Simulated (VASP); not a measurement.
# Sb2As (R3m) in VASP: notebook, part 2 of 2

VASP 6.6.1. Earlier steps stand in the parts before.

## 3. Relaxation of cell and atoms, PBE

This run uses another cell than the first one, of 23.82 Å³/atom.

INCAR reads:

```
SYSTEM = Sb2As
PREC = Accurate
ENCUT = 600
EDIFF = 1E-6
ISMEAR = 0
SIGMA = 0.1
LREAL = .FALSE.
LASPH = .TRUE.
NELM = 100
ALGO = Normal
ISIF = 3
LWAVE = .FALSE.
LCHARG = .FALSE.
GGA = PE
IBRION = 2
NSW = 90
EDIFFG = -0.04
```

KPOINTS reads:

```
Automatic mesh
0
G
  6 6 6
  0 0 0
```

POSCAR reads:

```
Sb2As
1.0
    1.7466064249      1.0084036895      6.7625957045
   -1.7466064249      1.0084036895      6.7625957045
    0.0000000000     -2.0168073791      6.7625957045
Sb As
2 1
Direct
    0.7484000000      0.7484000000      0.7484000000
    0.5849000000      0.5849000000      0.5849000000
    0.0000000000      0.0000000000      0.0000000000
```

Potentials or basis: VASP PAW PBE potentials, release 64 (Sb, As).

Run with:

```bash
$ cat potpaw_PBE.64/Sb/POTCAR potpaw_PBE.64/As/POTCAR > POTCAR
$ mpirun -np 1 vasp_std > vasp.out
```

OUTCAR:

```text
SYSTEM = Sb2As
   PREC = Accurate
   ENCUT = 600
   EDIFF = 1E-6
   ISMEAR = 0
   LREAL = .FALSE.
   LASPH = .TRUE.
   NELM = 100
   ISIF = 3
   GGA = PE
   IBRION = 2
   NSW = 90
   EDIFFG = -0.04

 ion  position               nearest neighbor table
   1  0.748  0.748  0.748-   3 2.61   3 2.61   3 2.61   2 3.32
   2  0.585  0.585  0.585-   3 2.61   3 2.61   3 2.61   1 3.32
   3  0.000  0.000  0.000-   1 2.61   1 2.61   1 2.61   2 2.61   2 2.61   2 2.61

  LATTYP: Found a trigonal (rhomboedric) cell.
 ALAT       =     7.0569265737
 COS(alpha) =     0.8774851014

  Lattice vectors:

 A1 = (   1.7466064249,   1.0084036895,   6.7625957045)
 A2 = (  -1.7466064249,   1.0084036895,   6.7625957045)
 A3 = (   0.0000000000,  -2.0168073791,   6.7625957045)

Analysis of symmetry for initial positions (statically):
=====================================================================
 Subroutine PRICEL returns:
 Original cell was already a primitive cell.

 Routine SETGRP: Setting up the symmetry group for a
 trigonal (rhombohedral) supercell.

 Subroutine GETGRP returns: Found  6 space group operations
 (whereof  6 operations were pure point group operations)
 out of a pool of 12 trial point group operations.

The static configuration has the point symmetry C_3v.

Analysis of symmetry for dynamics (positions and initial velocities):
=====================================================================
 Subroutine PRICEL returns:
 Original cell was already a primitive cell.

 Routine SETGRP: Setting up the symmetry group for a
 trigonal (rhombohedral) supercell.

 Subroutine GETGRP returns: Found  6 space group operations
 (whereof  6 operations were pure point group operations)
 out of a pool of 12 trial point group operations.

The dynamic configuration has the point symmetry C_3v.

 Subroutine INISYM returns: Found  6 space group operations
 (whereof  6 operations are pure point group operations),
 and found     1 'primitive' translations

----------------------------------------------------------------------------------------

                                     Primitive cell

  volume of cell :      71.4651

  direct lattice vectors                    reciprocal lattice vectors
     1.746606425  1.008403689  6.762595704     0.286269415  0.165277724  0.049290738
    -1.746606425  1.008403689  6.762595704    -0.286269415  0.165277724  0.049290738
     0.000000000 -2.016807379  6.762595704     0.000000000 -0.330555448  0.049290738

  length of vectors
     7.056926574  7.056926574  7.056926574     0.334210235  0.334210235  0.334210235

  position of ions in fractional coordinates (direct lattice)
     0.748400000  0.748400000  0.748400000
     0.584900000  0.584900000  0.584900000
     0.000000000  0.000000000  0.000000000

  ion indices of the primitive-cell ions
   primitive index   ion index
                 1           1
                 2           2
                 3           3

----------------------------------------------------------------------------------------

 KPOINTS: Automatic mesh

Automatic generation of k-mesh.
 Grid dimensions read from file:
 generate k-points for:    6    6    6

 Generating k-lattice:

  Cartesian coordinates                     Fractional coordinates (reciprocal lattice)
     0.047711569  0.027546287  0.008215123     0.166666667 -0.000000000  0.000000000
    -0.047711569  0.027546287  0.008215123    -0.000000000  0.166666667  0.000000000
     0.000000000 -0.055092575  0.008215123     0.000000000  0.000000000  0.166666667

  Length of vectors
     0.055701706  0.055701706  0.055701706

  Shift w.r.t. Gamma in fractional coordinates (k-lattice)
     0.000000000  0.000000000  0.000000000

 Subroutine IBZKPT returns following result:
 ===========================================

 Found     32 irreducible k-points:

 Following reciprocal coordinates:
            Coordinates               Weight
  0.000000  0.000000  0.000000      1.000000
  0.166667 -0.000000 -0.000000      6.000000
  0.333333 -0.000000 -0.000000      6.000000
  0.500000 -0.000000  0.000000      3.000000
  0.166667  0.166667 -0.000000      6.000000
  0.333333  0.166667  0.000000     12.000000
[... 16 lines left out ...]
  0.500000  0.500000  0.166667      6.000000
 -0.333333  0.500000  0.166667     12.000000
 [... further k-points ...]
   k-points           NKPTS =     32   k-points in BZ     NKDIM =     32   number of bands    NBANDS=     11
   number of dos      NEDOS =    301   number of ions     NIONS =      3
   total plane-waves  NPLWV = 175616
   dimension x,y,z NGX =    56 NGY =   56 NGZ =   56
   dimension x,y,z NGXF=   112 NGYF=  112 NGZF=  112
   ions per type =               2   1
   NGX,Y,Z   is equivalent  to a cutoff of  13.19, 13.19, 13.19 a.u.
   NGXF,Y,Z  is equivalent  to a cutoff of  26.38, 26.38, 26.38 a.u.
 SYSTEM =  Sb2As
   PREC   = accura    normal or accurate (medium, high low for compatibility)
   ISTART =      0    job   : 0-new  1-cont  2-samecut
   ICHARG =      2    charge: 1-file 2-atom 10-const
   ISPIN  =      1    spin polarized calculation?
   LNONCOLLINEAR =      F non collinear calculations
   LSORBIT =      F    spin-orbit coupling
   LASPH  =      T    aspherical Exc in radial PAW
   ENCUT  =  600.0 eV  44.10 Ry    6.64 a.u.  14.09 14.09 14.09*2*pi/ulx,y,z
   NELM   =    100;   NELMIN=  2; NELMDL= -5     # of ELM steps
   EDIFF  = 0.1E-05   stopping-criterion for ELM
   LREAL  =      F    real-space projection
   EDIFFG = -.4E-01   stopping-criterion for IOM
   NSW    =     90    number of steps for IOM
   IBRION =      2    ionic relax: 0-MD 1-quasi-New 2-CG
   NFREE  =      1    steps in history (QN), initial steepest desc. (CG)
   ISIF   =      3    stress and relaxation
   ISYM   =      2    0-nonsym 1-usesym 2-fastsym
   POTIM  = 0.5000    time-step for ionic-motion
   TEBEG  =    0.0;   TEEND  =   0.0 temperature during run
   PSTRESS=    0.0 pullay stress
   NELECT =      15.0000    total number of electrons
   NUPDOWN=      -1.0000    fix difference up-down
   EMIN   =  10.00;   EMAX   =-10.00  energy-range for DOS
   EFERMI =   0.00;   METHOD = LEGACY
   ISMEAR =     0;   SIGMA  =   0.10  broadening in eV -4-tet -1-fermi 0-gaus
   EFERMI_NEDOS =   21; number of points for ismear=-14 and -15
   IALGO  =     38    algorithm
   IMIX   =      4    mixing-type and parameters
     AMIX     =   0.40;   BMIX     =  1.00
     AMIX_MAG =   1.60;   BMIX_MAG =  1.00
  volume/ion in A,a.u.               =      23.82       160.76
  Fermi-wavevector in a.u.,A,eV,Ry     =   0.972913  1.838538 12.878718  0.946559
  Thomas-Fermi vector in A             =   2.103250
   LORBIT       =      0    0 simple, 1 ext, 2 COOP (PROOUT), +10 PAW based schemes
   GGA     = PE    functional components
   LHFCALC =     F    Hartree Fock is set to
   AEXX    =    0.0000 exact exchange contribution
   IVDW    =     0    specifies the selected vdW correction
   LEPSILON=     F    determine dielectric tensor
   LRPA    =     F    only Hartree local field effects (RPA)
 conjugate gradient relaxation of ions
 non-spin polarized calculation
 Gauss-broadening in eV      SIGMA  =   0.10
  energy-cutoff  :      600.00
  volume of cell :       71.47
 maximum number of plane-waves:      2402
   NGX = 29   NGY = 29   NGZ = 29

--------------------------------------- Ionic step        1  -------------------------------------------

 number of electron      15.0000000 magnetization

 Free energy of the ion-electron system (eV)
  ---------------------------------------------------
  ext. energy  EPLUGINS =         0.00000000
  ---------------------------------------------------
  free energy    TOTEN  =       -10.70628499 eV

  energy without entropy =      -10.69568855  energy(sigma->0) =      -10.70098677

------------------------ aborting loop because EDIFF is reached ----------------------------------------

  FORCE on cell =-STRESS in cart. coord.  units (eV):
  Direction    XX          YY          ZZ          XY          YZ          ZX
  --------------------------------------------------------------------------------------
  -------------------------------------------------------------------------------------
  Total        7.9410104      7.9410104     12.8773229      0.0000000     -0.0000000      0.0000000
  in kB      178.0295910    178.0295910    288.6968283      0.0000000     -0.0000000      0.0000000
  external PRESSURE =     214.9186701 kB  Pullay stress =       0.0000000 kB
[... 773 lines left out ...]
  band No.  band energies     occupation
      1      -3.5742      2.00000
      2      -2.2329      2.00000
      3      -1.1239      2.00000
      4       2.5529      2.00000
      5       3.5748      2.00000
      6       5.2079      2.00000
      7       5.9407      2.00000
      8       6.6182      2.00000
      9       8.2645      0.00000
     10       8.8508      0.00000
     11      11.2377      0.00000

 [... further k-points ...]

[... ionic steps 4 to 35 ...]

--------------------------------------- Ionic step       36  -------------------------------------------

 number of electron      15.0000000 magnetization

------------------------ aborting loop because EDIFF is reached ----------------------------------------
[... 69 lines left out ...]
--------------------------------------- Ionic step       38  -------------------------------------------

 number of electron      15.0000000 magnetization

 Free energy of the ion-electron system (eV)
  ---------------------------------------------------
  ext. energy  EPLUGINS =         0.00000000
  ---------------------------------------------------
  free energy    TOTEN  =       -12.44882808 eV

  energy without entropy =      -12.44470761  energy(sigma->0) =      -12.44676785

 E-fermi :   6.8299     XC(G=0):  -9.8168

 val. band max:        6.7103014182   @ k =  -0.3333   0.3333   0.0000
 cond. band min:       6.8763384982   @ k =  -0.3333  -0.3333   0.1667
 fundamental gap:      0.1660370800
 Fermi energy:         6.8298550754
[... 366 lines left out ...]
  FREE ENERGIE OF THE ION-ELECTRON SYSTEM (eV)
  ---------------------------------------------------
  free  energy   TOTEN  =       -12.4488280790 eV

  energy  without entropy=      -12.4447076123  energy(sigma->0) =      -12.44676785

 reached required accuracy - stopping structural energy minimisation
```

OSZICAR:

```text
N       E                     dE             d eps       ncg     rms          rms(c)
DAV:   1     0.763624051414E+02    0.76362E+02   -0.57338E+03   704   0.120E+03
DAV:   2    -0.563392450970E+01   -0.81996E+02   -0.78435E+02   897   0.184E+02
DAV:   3    -0.106951855445E+02   -0.50613E+01   -0.49195E+01   857   0.491E+01
[... 306 lines left out ...]
DAV:   1    -0.124490713703E+02   -0.46949E-03   -0.21816E-02   743   0.931E-01    0.743E-02
DAV:   2    -0.124489407211E+02    0.13065E-03   -0.82322E-04   872   0.198E-01    0.485E-02
DAV:   3    -0.124488326067E+02    0.10811E-03   -0.17430E-04   789   0.764E-02    0.943E-03
DAV:   4    -0.124488281205E+02    0.44862E-05   -0.90643E-06   913   0.194E-02    0.754E-03
DAV:   5    -0.124488280790E+02    0.41464E-07   -0.44723E-07   394   0.503E-03
  38 F= -.12448828E+02 E0= -.12446768E+02  d E =-.505575E-03
```

Run time: 34 min. Hardware: 1 thread of Intel Xeon 8259CL, shared host; peak memory 0.5 GiB.

Results:

* Free energy: -12.4488 eV
* Relaxed volume: 26.72 Å³/atom
* Relaxed cell: a = 6.236 Å, b = 6.236 Å, c = 6.236 Å, α = 37.38°, β = 37.38°, γ = 37.38°
* Space group after relaxing (to 0.1 Å): R3m (No. 160)
* Energy gained by relaxing: 580.8 meV/atom
* Ionic steps: 38
* Pressure after relaxing: -0.1 GPa
* Largest force after relaxing: 0.028 eV/Å
* Band gap on the k mesh: zero (an odd number of electrons rules out a gap without spin polarisation)

Forces on the atoms (eV/Å):
```
Sb   0.000  0.000  0.008
Sb   0.000  0.000 -0.028
As   0.000  0.000  0.020
```

Step by step:
| step | energy change (eV) | largest force (eV/Å) | pressure (GPa) | volume (Å³) |
| --- | --- | --- | --- | --- |
| 1 | 0.0000 | 4.3533 | 21.49 | 71.47 |
| 2 | -0.2687 | 1.1207 | -9.08 | 109.70 |
| 3 | -1.2963 | 0.2217 | -1.91 | 87.88 |
| 4 | -1.3028 | 0.3242 | -1.23 | 86.91 |
| 5 | -1.3041 | 0.4095 | -0.69 | 86.20 |
| 6 | -1.3039 | 0.3716 | -0.93 | 86.51 |
| 7 | -1.3255 | 0.4177 | -0.66 | 85.18 |
| 8 | -1.3841 | 0.3783 | 0.25 | 81.25 |
| 9 | -1.3687 | 0.3833 | 3.90 | 73.75 |
| 10 | -1.3879 | 0.2849 | 1.87 | 77.23 |
| 11 | -1.3926 | 0.2632 | 1.06 | 78.99 |
| 12 | -1.4057 | 0.1049 | 0.32 | 79.15 |
| 13 | -1.4108 | 0.1032 | -0.59 | 79.38 |
| 14 | -1.4286 | 0.0988 | -0.23 | 78.57 |
| 15 | -1.4620 | 0.1693 | 1.71 | 76.05 |
| 16 | -1.4762 | 0.1139 | 8.65 | 70.52 |
| 17 | -1.4817 | 0.2574 | 3.07 | 74.84 |
| 18 | -1.5133 | 0.2374 | 5.39 | 72.73 |
| 19 | -1.5158 | 0.2365 | 5.43 | 72.69 |
| 20 | -1.5233 | 0.2316 | 5.59 | 72.57 |
| 21 | -1.5366 | 0.2066 | 5.97 | 72.31 |
| 22 | -1.5398 | 0.0672 | 7.13 | 71.75 |
| 23 | -1.5433 | 0.0834 | 6.81 | 71.91 |
| 24 | -1.5564 | 0.0573 | 6.50 | 72.19 |
| 25 | -1.5924 | 0.0865 | 5.59 | 73.03 |
| 26 | -1.6509 | 0.2213 | 3.99 | 74.70 |
| 27 | -1.7180 | 0.3708 | 1.27 | 78.05 |
| 28 | -1.7196 | 0.5048 | 0.35 | 79.59 |
| 29 | -1.7216 | 0.4596 | 0.68 | 79.02 |
| 30 | -1.7257 | 0.4103 | 0.56 | 79.15 |
| 31 | -1.7350 | 0.2667 | 0.22 | 79.54 |
| 32 | -1.7403 | 0.0692 | -0.34 | 80.32 |
| 33 | -1.7406 | 0.0757 | -0.26 | 80.18 |
| 34 | -1.7417 | 0.0626 | -0.05 | 79.98 |
| 35 | -1.7420 | 0.0548 | 0.13 | 79.80 |
| 36 | -1.7420 | 0.0562 | 0.15 | 79.77 |
| 37 | -1.7423 | 0.0474 | 0.09 | 79.89 |
| 38 | -1.7425 | 0.0284 | -0.08 | 80.16 |

Final structure:
```
CELL_PARAMETERS angstrom
1.99851 1.15384 5.79371
-1.99851 1.15384 5.79371
0.00000 -2.30768 5.79371
ATOMIC_POSITIONS crystal
Sb 0.77196 0.77196 0.77196
Sb 0.55864 0.55864 0.55864
As 0.00270 0.00270 0.00270
```

Caveat: spin-orbit coupling is left out, which moves the levels of the heavy elements; an odd number of electrons without spin polarisation forces a metal; a magnetic or distorted state may lie lower.

## 4. Single point, PBE

This run uses another cell than the first one, of 26.77 Å³/atom.

INCAR reads:

```
SYSTEM = Sb2As
PREC = Accurate
ENCUT = 520
EDIFF = 1E-7
ISMEAR = 0
SIGMA = 0.1
LREAL = .False.
LASPH = .True.
NELM = 100
ALGO = Normal
ISIF = 2
LWAVE = .False.
LCHARG = .True.
GGA = PE
LELF = .True.
LVHAR = .True.
NBANDS = 14
```

KPOINTS reads:

```
Automatic mesh
0
Gamma
  12 12 12
  0 0 0
```

POSCAR reads:

```
Sb2As
1.0
    1.9944801559      1.1515136549      5.8288798277
   -1.9944801559      1.1515136549      5.8288798277
    0.0000000000     -2.3030273098      5.8288798277
Sb As
2 1
Direct
    0.2282018814      0.2282018814      0.2282018814
    0.4412165729      0.4412165729      0.4412165729
    0.9972815457      0.9972815457      0.9972815457
```

Run with:

```bash
$ cat potpaw_PBE.64/Sb/POTCAR potpaw_PBE.64/As/POTCAR > POTCAR
$ mpirun -np 1 vasp_std > vasp.out
```

It took 5.6 min on 1 thread of Intel Xeon 8259CL, shared host; peak memory 0.48 GiB.

It converged, with:

```
Free energy            : -12.4403 eV
Pressure               : -0.1 GPa
Largest force          : 0.009 eV/Å
Band gap on the k mesh : zero (an odd number of electrons rules out a gap without spin polarisation)
```

Forces in eV/Å, atoms in the order of the input:
```
Sb   0.000  0.000 -0.002
Sb   0.000  0.000 -0.007
As   0.000  0.000  0.009
```

Levels at points of the mesh, in eV from the Fermi level:
| k point | band 6 | band 7 | band 8 | band 9 | band 10 | band 11 |
| --- | --- | --- | --- | --- | --- | --- |
| (0.00, 0.00, 0.00) | -0.87 | 0.22 | 0.34 | 0.34 | 2.50 | 2.50 |
| (0.50, 0.00, 0.00) | -2.74 | -2.17 | -1.35 | 1.06 | 1.24 | 4.85 |
| (0.50, 0.50, 0.00) | -2.50 | -1.78 | 0.97 | 1.35 | 1.73 | 2.19 |
| (0.50, 0.50, 0.50) | -1.26 | 1.20 | 1.20 | 2.11 | 2.20 | 2.20 |

Caveat: spin-orbit coupling is left out, which moves the levels of the heavy elements; an odd number of electrons without spin polarisation forces a metal; a magnetic or distorted state may lie lower.

## 5. Relaxation of cell and atoms, PBE

INCAR reads:

```
ALGO     = Normal         # electronic algorithm
EDIFF    = 1E-6           # SCF threshold, eV
EDIFFG   = -0.01          # ionic threshold
ENCUT    = 600            # plane-wave cutoff, eV
GGA      = PE             # functional
IBRION   = 2              # ionic algorithm
ISIF     = 3              # what is computed and relaxed
ISMEAR   = 0              # smearing method
LASPH    = T              # aspherical terms in the spheres
LCHARG   = F              # write CHGCAR
LREAL    = F              # projectors in reciprocal space
LWAVE    = F              # write WAVECAR
NELM     = 80             # most SCF steps
NSW      = 100            # ionic steps
PREC     = Accurate       # precision mode
SIGMA    = 0.1            # smearing width, eV
```

KPOINTS reads:

```
k-points
0
Gamma
  12 12 12
```

POSCAR reads:

```
Sb2As
1.0
    1.9973449280      1.1531676318      5.7955275623
   -1.9973449280      1.1531676318      5.7955275623
    0.0000000000     -2.3063352637      5.7955275623
Sb As
2 1
Direct
    0.2281944720      0.2281944720      0.2281944720
    0.4417129316      0.4417129316      0.4417129316
    0.9967925964      0.9967925964      0.9967925964
```

Run with:

```bash
$ cat potpaw_PBE.64/Sb/POTCAR potpaw_PBE.64/As/POTCAR > POTCAR
$ mpirun -np 1 vasp_std > vasp.out
```

It took 18 min on 1 thread of Intel Xeon 8259CL, shared host; peak memory 0.53 GiB.

The run converged. Its results:

* Free energy: -12.4403 eV
* Relaxed volume: 26.74 Å³/atom
* Relaxed cell: a = 6.268 Å, b = 6.268 Å, c = 6.268 Å, α = 37.08°, β = 37.08°, γ = 37.08°
* Space group after relaxing (to 0.1 Å): R3m (No. 160)
* Energy gained by relaxing: 0.4 meV/atom
* Ionic steps: 6
* Pressure after relaxing: 0.0 GPa
* Largest force after relaxing: 0.005 eV/Å
* Band gap on the k mesh: zero (an odd number of electrons rules out a gap without spin polarisation)

Forces on the atoms (eV/Å):
```
Sb   0.000  0.000  0.001
Sb   0.000  0.000 -0.005
As   0.000  0.000  0.004
```

Step by step:
| step | energy change (eV) | largest force (eV/Å) | pressure (GPa) | volume (Å³) |
| --- | --- | --- | --- | --- |
| 1 | 0.0000 | 0.0589 | 0.23 | 80.09 |
| 2 | -0.0007 | 0.0423 | -0.17 | 80.54 |
| 3 | -0.0007 | 0.0425 | -0.13 | 80.50 |
| 4 | -0.0010 | 0.0308 | -0.07 | 80.37 |
| 5 | -0.0012 | 0.0142 | 0.01 | 80.19 |
| 6 | -0.0012 | 0.0053 | 0.01 | 80.21 |

Final structure:
```
CELL_PARAMETERS angstrom
1.99294 1.15062 5.82976
-1.99294 1.15062 5.82976
0.00000 -2.30125 5.82976
ATOMIC_POSITIONS crystal
Sb 0.22818 0.22818 0.22818
Sb 0.44118 0.44118 0.44118
As 0.99734 0.99734 0.99734
```

Levels at points of the mesh, in eV from the Fermi level:
| k point | band 6 | band 7 | band 8 | band 9 | band 10 | band 11 |
| --- | --- | --- | --- | --- | --- | --- |
| (0.00, 0.00, 0.00) | -0.86 | 0.23 | 0.34 | 0.34 | 2.51 | 2.51 |
| (0.50, 0.00, 0.00) | -2.75 | -2.17 | -1.35 | 1.06 | 1.24 | 4.85 |
| (0.50, 0.50, 0.00) | -2.50 | -1.78 | 0.97 | 1.35 | 1.73 | 2.18 |
| (0.50, 0.50, 0.50) | -1.25 | 1.20 | 1.20 | 2.12 | 2.20 | 2.20 |

Caveat: spin-orbit coupling is left out, which moves the levels of the heavy elements; an odd number of electrons without spin polarisation forces a metal; a magnetic or distorted state may lie lower.

## 6. Overview

```tsv
task	cell	k mesh	cutoff (eV)	gap on the mesh (eV)	pressure (GPa)	relaxed volume (Å³/atom)	largest force (eV/Å)
single point	a = 6.238 Å, angles 37.4°, 3 atoms, atomic positions A	6 × 6 × 6	520	none	0.0	-	0.03
relaxation of cell and atoms	relaxed from a = 7.057 Å, angles 28.7°, 3 atoms, atomic positions B	6 × 6 × 6	600	none	-0.1	26.72	0.03
single point	a = 6.267 Å, angles 37.1°, 3 atoms, atomic positions C	12 × 12 × 12	520	none	-0.1	-	0.01
relaxation of cell and atoms	relaxed from a = 6.238 Å, angles 37.4°, 3 atoms, atomic positions A	12 × 12 × 12	600	none	0.0	26.74	0.01
```

Alike in all rows: level PBE; potentials or basis VASP PAW PBE potentials, release 64 (Sb, As); no spin polarisation; smearing gaussian 0.1 eV.

Caveats: spin-orbit coupling is left out, which moves the levels of the heavy elements; an odd number of electrons without spin polarisation forces a metal; a magnetic or distorted state may lie lower.

Absolute energies hang on the potentials; compare differences alone.

The gap in the log of VASP goes by the Fermi energy; the results here count the filled bands.